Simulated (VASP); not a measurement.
# Zr3W (Fm-3m) in VASP: further runs, part 2 of 2

VASP 6.6.1.

## Step 3: Single point, PBE

File INCAR:

```
ALGO = Normal
EDIFF = 1E-6
ENCUT = 500
GGA = PE
GGA_COMPAT = False
ISIF = 2
ISMEAR = 0
LASPH = True
LCHARG = False
LREAL = False
LWAVE = False
NBANDS = 33
NELM = 120
PREC = Accurate
SIGMA = 0.1
```

File KPOINTS:

```
k-points
0
Gamma
  10 10 10
```

File POSCAR:

```
Zr3W
1.0
    0.0000000000      3.4506931449      3.4506931449
    3.4506931449      0.0000000000      3.4506931449
    3.4506931449      3.4506931449      0.0000000000
Zr W
3 1
Direct
    0.2500000000      0.2500000000      0.2500000000
    0.7500000000      0.7500000000      0.7500000000
    0.5000000000      0.5000000000      0.5000000000
    0.0000000000      0.0000000000      0.0000000000
```

Potentials or basis: VASP PAW PBE potentials, release 64 (Zr_sv, W_sv).

The run is started by

```
$ cat potpaw_PBE.64/Zr_sv/POTCAR potpaw_PBE.64/W_sv/POTCAR > POTCAR
$ mpirun -np 1 vasp_std > vasp.out
```

OUTCAR:

```text
EDIFF = 1E-6
   ENCUT = 500
   GGA = PE
   ISIF = 2
   ISMEAR = 0
   LASPH = True
   LREAL = False
   NELM = 120
   PREC = Accurate

 ion  position               nearest neighbor table
   1  0.250  0.250  0.250-   4 2.99   4 2.99   4 2.99   3 2.99   4 2.99   3 2.99   3 2.99   3 2.99
                             2 3.45   2 3.45   2 3.45   2 3.45   2 3.45   2 3.45
   2  0.750  0.750  0.750-   3 2.99   3 2.99   3 2.99   3 2.99   4 2.99   4 2.99   4 2.99   4 2.99
                             1 3.45   1 3.45   1 3.45   1 3.45   1 3.45   1 3.45
[... 1062 lines left out ...]

 [... further k-points ...]
[... 5 lines left out ...]
  --------------------------------------------------------------------------------------
  -------------------------------------------------------------------------------------
  Total        0.0347964      0.0347964      0.0347964      0.0000000      0.0000000     -0.0000000
  in kB        0.6784161      0.6784161      0.6784161      0.0000000      0.0000000     -0.0000000
  external PRESSURE =       0.6784161 kB  Pullay stress =       0.0000000 kB

 VOLUME and BASIS-vectors are now :
 -----------------------------------------------------------------------------
  energy-cutoff  :      500.00
  volume of cell :       82.18
      direct lattice vectors                 reciprocal lattice vectors
     0.000000000  3.450693145  3.450693145    -0.144898424  0.144898424  0.144898424
     3.450693145  0.000000000  3.450693145     0.144898424 -0.144898424  0.144898424
     3.450693145  3.450693145  0.000000000     0.144898424  0.144898424 -0.144898424

 POSITION                                       TOTAL-FORCE (eV/Angst)
 -----------------------------------------------------------------------------------
      1.72535      1.72535      1.72535        -0.000000      0.000000      0.000000
      5.17604      5.17604      5.17604        -0.000000     -0.000000     -0.000000
      3.45069      3.45069      3.45069         0.000000      0.000000     -0.000000
      0.00000      0.00000      0.00000         0.000000      0.000000     -0.000000
 -----------------------------------------------------------------------------------
    total drift:                                0.000000      0.000000      0.000000

  FREE ENERGIE OF THE ION-ELECTRON SYSTEM (eV)
  ---------------------------------------------------
  free  energy   TOTEN  =       -37.8435191062 eV

  energy  without entropy=      -37.8061900927  energy(sigma->0) =      -37.82485460
```

It took 1.8 min on 1 thread of Intel Xeon 8259CL, shared host; peak memory 0.27 GiB.

What came out:

```yaml
Free_energy: -37.8435 eV
Pressure: 0.1 GPa
Band_gap_on_the_k_mesh: zero (bands 25 and 26 overlap by 1.61 eV)
```

Levels at points of the mesh, in eV from the Fermi level:
```tsv
k point	band 23	band 24	band 25	band 26	band 27	band 28
(0.00, 0.00, 0.00)	-0.72	-0.72	-0.72	0.89	0.89	0.89
(0.50, 0.00, 0.00)	-1.21	-0.89	-0.89	-0.58	-0.41	-0.41
(0.50, 0.50, 0.00)	-0.99	-0.26	1.03	1.03	1.48	1.48
```

Caveat: spin-orbit coupling is left out, which moves the levels of the heavy elements.

## Step 4: Single point, PBE

File INCAR:

```
ALGO = Normal ; EDIFF = 1E-6
ENCUT = 500 ; GGA = PE
GGA_COMPAT = False ; ISIF = 2
ISMEAR = 0 ; LASPH = True
LCHARG = False ; LREAL = False
LWAVE = False ; NBANDS = 33
NELM = 120 ; PREC = Accurate
SIGMA = 0.1
```

File KPOINTS:

```
k-points
0
Gamma
  4 4 4
```

File POSCAR:

```
Zr3W
1.0
    0.0000000000      3.4484230160      3.4484230160
    3.4484230160      0.0000000000      3.4484230160
    3.4484230160      3.4484230160      0.0000000000
Zr W
3 1
Direct
    0.2500000000      0.2500000000      0.2500000000
    0.7500000000      0.7500000000      0.7500000000
    0.5000000000      0.5000000000      0.5000000000
    0.0000000000      0.0000000000      0.0000000000
```

The run is started by

```
$ cat potpaw_PBE.64/Zr_sv/POTCAR potpaw_PBE.64/W_sv/POTCAR > POTCAR
$ mpirun -np 1 vasp_std > vasp.out
```

It took 49 s on 1 thread of Intel Xeon (Emerald Rapids), shared host; peak memory 0.2 GiB.

Results (log left out):

```yaml
Free_energy: -37.8727 eV
Pressure: -1.1 GPa
Band_gap_on_the_k_mesh: zero (bands 25 and 26 overlap by 1.61 eV)
```

Levels at points of the mesh, in eV from the Fermi level:
```tsv
k point	band 22	band 23	band 24	band 25	band 26	band 27	band 28	band 29
(0.00, 0.00, 0.00)	-0.95	-0.75	-0.75	-0.75	0.89	0.89	0.89	3.19
(0.50, 0.00, 0.00)	-1.23	-1.23	-0.93	-0.93	-0.59	-0.41	-0.41	3.30
(0.50, 0.50, 0.00)	-1.20	-1.02	-0.29	1.02	1.02	1.45	1.45	2.05
```

Caveat: the k points lie up to 0.39 Å⁻¹ apart, too coarse for converged energies and pressures of a metal; spin-orbit coupling is left out, which moves the levels of the heavy elements.

## Step 5: Summary

```tsv
spin	cell	k mesh	gap on the mesh (eV)	pressure (GPa)
collinear	a = 4.877 Å, angles 60.0°, 4 atoms	4 × 4 × 4	none	-1.1
off	a = 4.880 Å, angles 60.0°, 4 atoms	10 × 10 × 10	none	0.1
off	a = 4.877 Å, angles 60.0°, 4 atoms	4 × 4 × 4	none	-1.1
```

Alike in all rows: task single point; level PBE; potentials or basis VASP PAW PBE potentials, release 64 (Zr_sv, W_sv); cutoff (eV) 500; smearing gaussian 0.1 eV.

Caveats: some runs use coarse meshes; spin-orbit coupling is left out, which moves the levels of the heavy elements.

Total energies depend on the potentials used, so only differences within one code and one set of settings carry meaning.
